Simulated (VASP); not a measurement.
# MnO (rock salt type) (Fm-3m) in VASP: a series of runs

Runs on MnO (rock salt type). Level: PBE. Tasks: single point.

All numbers are computed with VASP 6.6.1; they aren't measurements. Logs are shortened: lines on timing, memory, paths and dates and some standing lists are left out, and cuts for length are marked.

### Step 1. The cell of the first run

The structure is cubic, space group Fm-3m (No. 225). Conventional cell: a = 4.021 Å, b = 4.021 Å, c = 4.021 Å, α = 90.00°, β = 90.00°, γ = 90.00°. Within 2.7 Å of Mn (site symmetry m-3m) lie 6 O at 2.01 Å. Within 2.7 Å of O (site symmetry m-3m) lie 6 Mn at 2.01 Å.

### Step 2. Single point, PBE

INCAR

```
SYSTEM = MnO
PREC = Accurate
ENCUT = 520
EDIFF = 1E-6
ISMEAR = -1
SIGMA = 0.06122561905347299
LREAL = .FALSE.
LASPH = .TRUE.
NELM = 100
ALGO = Normal
ISIF = 2
LWAVE = .FALSE.
LCHARG = .FALSE.
GGA = PE
NBANDS = 16
```

KPOINTS

```
regular mesh
0
G
  23 23 23
  0 0 0
```

POSCAR

```
MnO
1.0
    0.0000000000      2.0105707409      2.0105707409
    2.0105707409      0.0000000000      2.0105707409
    2.0105707409      2.0105707409      0.0000000000
Mn O
1 1
Direct
    0.0000000000      0.0000000000      0.0000000000
    0.5000000000      0.5000000000      0.5000000000
```

Potentials or basis: VASP PAW PBE potentials, release 64 (Mn_pv, O).

On the command line:

```sh
> cat potpaw_PBE.64/Mn_pv/POTCAR potpaw_PBE.64/O/POTCAR > POTCAR
> mpirun -np 1 vasp_std > vasp.out
```

OUTCAR:

```text
SYSTEM = MnO
   PREC = Accurate
   ENCUT = 520
   EDIFF = 1E-6
   ISMEAR = -1
   LREAL = .FALSE.
   LASPH = .TRUE.
   NELM = 100
   ISIF = 2
   GGA = PE

 ion  position               nearest neighbor table
   1  0.000  0.000  0.000-   2 2.01   2 2.01   2 2.01   2 2.01   2 2.01   2 2.01
   2  0.500  0.500  0.500-   1 2.01   1 2.01   1 2.01   1 2.01   1 2.01   1 2.01

  LATTYP: Found a face centered cubic cell.
 ALAT       =     4.0211414818

  Lattice vectors:

 A1 = (   0.0000000000,   2.0105707409,   2.0105707409)
 A2 = (   2.0105707409,   0.0000000000,   2.0105707409)
 A3 = (   2.0105707409,   2.0105707409,   0.0000000000)

Analysis of symmetry for initial positions (statically):
=====================================================================
 Subroutine PRICEL returns:
 Original cell was already a primitive cell.

 Routine SETGRP: Setting up the symmetry group for a
 face centered cubic supercell.

 Subroutine GETGRP returns: Found 48 space group operations
 (whereof 48 operations were pure point group operations)
 out of a pool of 48 trial point group operations.

The static configuration has the point symmetry O_h .

Analysis of symmetry for dynamics (positions and initial velocities):
=====================================================================
 Subroutine PRICEL returns:
 Original cell was already a primitive cell.

 Routine SETGRP: Setting up the symmetry group for a
 face centered cubic supercell.

 Subroutine GETGRP returns: Found 48 space group operations
 (whereof 48 operations were pure point group operations)
 out of a pool of 48 trial point group operations.

The dynamic configuration has the point symmetry O_h .

 Subroutine INISYM returns: Found 48 space group operations
 (whereof 48 operations are pure point group operations),
 and found     1 'primitive' translations

----------------------------------------------------------------------------------------

                                     Primitive cell

  volume of cell :      16.2550

  direct lattice vectors                    reciprocal lattice vectors
     0.000000000  2.010570741  2.010570741    -0.248685604  0.248685604  0.248685604
     2.010570741  0.000000000  2.010570741     0.248685604 -0.248685604  0.248685604
     2.010570741  2.010570741  0.000000000     0.248685604  0.248685604 -0.248685604

  length of vectors
     2.843376410  2.843376410  2.843376410     0.430736102  0.430736102  0.430736102

  position of ions in fractional coordinates (direct lattice)
     0.000000000  0.000000000  0.000000000
     0.500000000  0.500000000  0.500000000

  ion indices of the primitive-cell ions
   primitive index   ion index
                 1           1
                 2           2

----------------------------------------------------------------------------------------

 KPOINTS: regular mesh

Automatic generation of k-mesh.
 Grid dimensions read from file:
 generate k-points for:   23   23   23

 Generating k-lattice:

  Cartesian coordinates                     Fractional coordinates (reciprocal lattice)
    -0.010812418  0.010812418  0.010812418     0.043478261  0.000000000  0.000000000
     0.010812418 -0.010812418  0.010812418     0.000000000  0.043478261  0.000000000
     0.010812418  0.010812418 -0.010812418     0.000000000  0.000000000  0.043478261

  Length of vectors
     0.018727657  0.018727657  0.018727657

  Shift w.r.t. Gamma in fractional coordinates (k-lattice)
     0.000000000  0.000000000  0.000000000

 Subroutine IBZKPT returns following result:
 ===========================================

 Found    364 irreducible k-points:

 Following reciprocal coordinates:
            Coordinates               Weight
  0.000000  0.000000  0.000000      1.000000
  0.043478  0.000000  0.000000      8.000000
  0.086957  0.000000  0.000000      8.000000
  0.130435  0.000000  0.000000      8.000000
  0.173913  0.000000  0.000000      8.000000
  0.217391  0.000000  0.000000      8.000000
[... 16 lines left out ...]
  0.478261  0.043478  0.000000     24.000000
 -0.478261  0.043478  0.000000     24.000000
 [... further k-points ...]
   k-points           NKPTS =    364   k-points in BZ     NKDIM =    364   number of bands    NBANDS=     16
   number of dos      NEDOS =    301   number of ions     NIONS =      2
   total plane-waves  NPLWV =  13824
   dimension x,y,z NGX =    24 NGY =   24 NGZ =   24
   dimension x,y,z NGXF=    48 NGYF=   48 NGZF=   48
   ions per type =               1   1
   NGX,Y,Z   is equivalent  to a cutoff of  14.03, 14.03, 14.03 a.u.
   NGXF,Y,Z  is equivalent  to a cutoff of  28.06, 28.06, 28.06 a.u.
 SYSTEM =  MnO
   PREC   = accura    normal or accurate (medium, high low for compatibility)
   ISTART =      0    job   : 0-new  1-cont  2-samecut
   ICHARG =      2    charge: 1-file 2-atom 10-const
   ISPIN  =      1    spin polarized calculation?
   LNONCOLLINEAR =      F non collinear calculations
   LSORBIT =      F    spin-orbit coupling
   LASPH  =      T    aspherical Exc in radial PAW
   ENCUT  =  520.0 eV  38.22 Ry    6.18 a.u.   5.29  5.29  5.29*2*pi/ulx,y,z
   NELM   =    100;   NELMIN=  2; NELMDL= -5     # of ELM steps
   EDIFF  = 0.1E-05   stopping-criterion for ELM
   LREAL  =      F    real-space projection
   EDIFFG = 0.1E-04   stopping-criterion for IOM
   NSW    =      0    number of steps for IOM
   IBRION =     -1    ionic relax: 0-MD 1-quasi-New 2-CG
   NFREE  =      0    steps in history (QN), initial steepest desc. (CG)
   ISIF   =      2    stress and relaxation
   ISYM   =      2    0-nonsym 1-usesym 2-fastsym
   POTIM  = 0.5000    time-step for ionic-motion
   TEBEG  =    0.0;   TEEND  =   0.0 temperature during run
   PSTRESS=    0.0 pullay stress
   NELECT =      19.0000    total number of electrons
   NUPDOWN=      -1.0000    fix difference up-down
   EMIN   =  10.00;   EMAX   =-10.00  energy-range for DOS
   EFERMI =   0.00;   METHOD = LEGACY
   ISMEAR =    -1;   SIGMA  =   0.06  broadening in eV -4-tet -1-fermi 0-gaus
   EFERMI_NEDOS =   21; number of points for ismear=-14 and -15
   IALGO  =     38    algorithm
   IMIX   =      4    mixing-type and parameters
     AMIX     =   0.40;   BMIX     =  1.00
     AMIX_MAG =   1.60;   BMIX_MAG =  1.00
  volume/ion in A,a.u.               =       8.13        54.85
  Fermi-wavevector in a.u.,A,eV,Ry     =   1.724501  3.258834 40.462396  2.973902
  Thomas-Fermi vector in A             =   2.800178
   LORBIT       =      0    0 simple, 1 ext, 2 COOP (PROOUT), +10 PAW based schemes
   GGA     = PE    functional components
   LHFCALC =     F    Hartree Fock is set to
   AEXX    =    0.0000 exact exchange contribution
   IVDW    =     0    specifies the selected vdW correction
   LEPSILON=     F    determine dielectric tensor
   LRPA    =     F    only Hartree local field effects (RPA)
 non-spin polarized calculation
  energy-cutoff  :      520.00
  volume of cell :       16.26
 maximum number of plane-waves:       452
 NGX is ok and might be reduce to    24
   NGX = 11   NGY = 11   NGZ = 11

 number of electron      18.9999989 magnetization

 Free energy of the ion-electron system (eV)
  ---------------------------------------------------
  ext. energy  EPLUGINS =         0.00000000
  ---------------------------------------------------
  free energy    TOTEN  =       -14.81611937 eV

  energy without entropy =      -14.75729171  energy(sigma->0) =      -14.78670554

 E-fermi :  11.2738     XC(G=0): -13.7955

 val. band max:       11.2726588144   @ k =  -0.4348   0.4348   0.1304
 cond. band min:      11.2755007984   @ k =  -0.4348   0.4783   0.0435
 fundamental gap:      0.0028419841
 Fermi energy:        11.2738226941

 k-point     1 :       0.0000    0.0000    0.0000
  band No.  band energies     occupation
      1     -37.0528      2.00000
      2     -37.0528      2.00000
      3     -37.0528      2.00000
      4     -11.6072      2.00000
      5       6.1933      2.00000
      6       6.1933      2.00000
[... 8 lines left out ...]
     15      31.4605      0.00000
     16      31.4605      0.00000

 k-point     2 :       0.0435    0.0000    0.0000
  band No.  band energies     occupation
      1     -37.0575      2.00000
      2     -37.0533      2.00000
      3     -37.0533      2.00000
      4     -11.5803      2.00000
      5       6.0342      2.00000
      6       6.1059      2.00000
[... 8 lines left out ...]
     15      31.4171      0.00000
     16      31.4171      0.00000

 k-point     3 :       0.0870    0.0000    0.0000
  band No.  band energies     occupation
      1     -37.0712      2.00000
      2     -37.0547      2.00000
      3     -37.0547      2.00000
      4     -11.4993      2.00000
      5       5.6077      2.00000
      6       5.8729      2.00000
[... 8 lines left out ...]
     15      31.2662      0.00000
     16      31.2662      0.00000

 k-point     4 :       0.1304    0.0000    0.0000
  band No.  band energies     occupation
      1     -37.0927      2.00000
      2     -37.0570      2.00000
      3     -37.0570      2.00000
      4     -11.3687      2.00000
      5       5.0131      2.00000
      6       5.5536      2.00000
[... 8 lines left out ...]
     15      30.9557      0.00000
     16      30.9557      0.00000
[... 324 lines left out ...]
 k-point    22 :       0.4348    0.0435    0.0000
  band No.  band energies     occupation
      1     -37.2837      2.00000
      2     -37.0796      2.00000
      3     -37.0785      2.00000
      4     -10.0053      2.00000
      5       1.1377      2.00000
      6       3.6747      2.00000
[... 8 lines left out ...]
     15      26.5867      0.00000
     16      26.7246      0.00000

 k-point    23 :       0.4783    0.0435    0.0000
  band No.  band energies     occupation
      1     -37.2953      2.00000
      2     -37.0807      2.00000
      3     -37.0800      2.00000
      4      -9.9075      2.00000
      5       0.9313      2.00000
      6       3.6065      2.00000
[... 8 lines left out ...]
     15      26.2980      0.00000
     16      26.4828      0.00000

 k-point    24 :      -0.4783    0.0435    0.0000
  band No.  band energies     occupation
      1     -37.2982      2.00000
      2     -37.0820      2.00000
      3     -37.0794      2.00000
      4      -9.8820      2.00000
      5       0.8785      2.00000
      6       3.6024      2.00000
[... 8 lines left out ...]
     15      26.2072      0.00000
     16      26.4380      0.00000

 [... further k-points ...]

------------------------ aborting loop because EDIFF is reached ----------------------------------------

  FORCE on cell =-STRESS in cart. coord.  units (eV):
  Direction    XX          YY          ZZ          XY          YZ          ZX
  --------------------------------------------------------------------------------------
  -------------------------------------------------------------------------------------
  Total        1.8959187      1.8959187      1.8959187      0.0000000      0.0000000     -0.0000000
  in kB      186.8711314    186.8711314    186.8711314      0.0000000      0.0000000     -0.0000000
  external PRESSURE =     186.8711314 kB  Pullay stress =       0.0000000 kB

 VOLUME and BASIS-vectors are now :
 -----------------------------------------------------------------------------
  energy-cutoff  :      520.00
  volume of cell :       16.26
      direct lattice vectors                 reciprocal lattice vectors
     0.000000000  2.010570741  2.010570741    -0.248685604  0.248685604  0.248685604
     2.010570741  0.000000000  2.010570741     0.248685604 -0.248685604  0.248685604
     2.010570741  2.010570741  0.000000000     0.248685604  0.248685604 -0.248685604

 POSITION                                       TOTAL-FORCE (eV/Angst)
 -----------------------------------------------------------------------------------
      0.00000      0.00000      0.00000        -0.000000     -0.000000      0.000000
      2.01057      2.01057      2.01057         0.000000      0.000000     -0.000000
 -----------------------------------------------------------------------------------
    total drift:                                0.000000     -0.000000     -0.000000

  FREE ENERGIE OF THE ION-ELECTRON SYSTEM (eV)
  ---------------------------------------------------
  free  energy   TOTEN  =       -14.8161193662 eV

  energy  without entropy=      -14.7572917053  energy(sigma->0) =      -14.78670554
```

Wall time 2 min (1 thread of Intel Xeon 8259CL, shared host); peak memory 0.22 GiB.

The run converged, but its numbers aren't listed here, since they failed a check.

Caveat: the cell stands under pressure; an odd number of electrons without spin polarisation forces a metal; a magnetic or distorted state may lie lower; the run has no spin polarisation; semilocal functionals often make such compounds metallic where correlation or magnetic order opens a gap, which also shifts bond lengths.

### Step 3. Single point, PBE

This run uses another cell than the first one, of 8.30 Å³/atom.

INCAR

```
SYSTEM = MnO
PREC = Accurate ; ENCUT = 520
EDIFF = 1E-6 ; ISMEAR = -1
SIGMA = 0.06122561905347299 ; LREAL = .False.
LASPH = .True. ; NELM = 100
ALGO = Normal ; ISIF = 2
LWAVE = .False. ; LCHARG = .True.
GGA = PE ; LELF = .True.
LVHAR = .True. ; NBANDS = 16
```

KPOINTS

```
Automatic mesh
0
Gamma
  23 23 23
  0 0 0
```

POSCAR

```
MnO
1.0
    0.0000000000      2.0247301563      2.0247301563
    2.0247301563      0.0000000000      2.0247301563
    2.0247301563      2.0247301563      0.0000000000
Mn O
1 1
Direct
    0.0000000000      0.0000000000      0.0000000000
    0.5000000000      0.5000000000      0.5000000000
```

Potentials or basis: VASP PAW PBE potentials, release 64 (Mn_pv, O).

On the command line:

```sh
> cat potpaw_PBE.64/Mn_pv/POTCAR potpaw_PBE.64/O/POTCAR > POTCAR
> mpirun -np 1 vasp_std > vasp.out
```

Wall time 2.1 min (1 thread of Intel Xeon 8259CL, shared host); peak memory 0.22 GiB.

The run converged. Its results:

- Free energy: -14.8499 eV
- Pressure: 12.1 GPa
- Band gap on the k mesh: zero (an odd number of electrons rules out a gap without spin polarisation)

Levels at points of the mesh, in eV from the Fermi level:
| k point | band 7 | band 8 | band 9 | band 10 | band 11 | band 12 | band 13 | band 14 |
| --- | --- | --- | --- | --- | --- | --- | --- | --- |
| (0.00, 0.00, 0.00) | -4.98 | -1.87 | -1.86 | -1.86 | -1.01 | -1.01 | 1.93 | 15.59 |

Caveat: the cell stands under pressure; an odd number of electrons without spin polarisation forces a metal; a magnetic or distorted state may lie lower; the run has no spin polarisation; semilocal functionals often make such compounds metallic where correlation or magnetic order opens a gap, which also shifts bond lengths. Spin polarisation is off, so any magnetic state and its effect on volume and gap are missing.

### Step 4. Single point, PBE

This run uses another cell than the first one, of 8.30 Å³/atom.

INCAR

```
  PREC = Accurate
  ENCUT = 520
  EDIFF = 1E-6
  ISMEAR = -1
  SIGMA = 0.06122561905347299
  LREAL = F
  LASPH = T
  NELM = 60
  ALGO = Normal
  ISIF = 2
  LWAVE = F
  LCHARG = F
  GGA = PE
  NBANDS = 16
```

KPOINTS

```
Automatic mesh
0
Gamma
  23 23 23
```

POSCAR is that of step 3.

On the command line:

```sh
> cat potpaw_PBE.64/Mn_pv/POTCAR potpaw_PBE.64/O/POTCAR > POTCAR
> mpirun -np 1 vasp_std > vasp.out
```

Run time: 2.2 min. Hardware: 1 thread of Intel Xeon 8259CL, shared host; peak memory 0.22 GiB.

It converged, with:

```
Free energy            : -14.8499 eV
Pressure               : 12.1 GPa
Band gap on the k mesh : zero (an odd number of electrons rules out a gap without spin polarisation)
```

Levels at points of the mesh, in eV from the Fermi level:
```tsv
k point	band 8	band 9	band 10	band 11	band 12	band 13
(0.00, 0.00, 0.00)	-1.87	-1.86	-1.86	-1.01	-1.01	1.93
```

Caveat: the cell stands under pressure; an odd number of electrons without spin polarisation forces a metal; a magnetic or distorted state may lie lower; the run has no spin polarisation; semilocal functionals often make such compounds metallic where correlation or magnetic order opens a gap, which also shifts bond lengths. Spin polarisation is off, so any magnetic state and its effect on volume and gap are missing.
